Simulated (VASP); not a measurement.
A run of VASP 6.6.1:

INCAR

```
PREC = Accurate
ENCUT = 500
EDIFF = 1E-6
ISMEAR = 0
SIGMA = 0.05
LREAL = False
LASPH = True
NELM = 120
ALGO = Normal
ISIF = 2
LWAVE = False
LCHARG = True
GGA = PS
LELF = True
LVHAR = True
NBANDS = 17
GGA_COMPAT = False
```

KPOINTS

```
regular mesh
0
Gamma
  9 9 5
```

File POSCAR:

```
Hf
1.0
    3.1115591481      0.0000000000      0.0000000000
   -1.5557795741      2.6946892677      0.0000000000
    0.0000000000      0.0000000000      4.9414343974
Hf
2
Direct
    0.3333333333      0.6666666667      0.2500000000
    0.6666666667      0.3333333333      0.7500000000
```

Potentials or basis: VASP PAW PBE potentials, release 64 (Hf_pv).

Launch:

```sh
$ cat potpaw_PBE.64/Hf_pv/POTCAR > POTCAR
$ mpirun -np 1 vasp_std > vasp.out
```

Hardware: 1 thread of Intel Xeon 8481C, with other jobs on the host.

Task: Estimate the wall time of this run.

Result: Wall time 13 s on 1 thread of Intel Xeon 8481C (shared host), peak memory 0.16 GiB. Counts: scf iterations 12, k points 36.
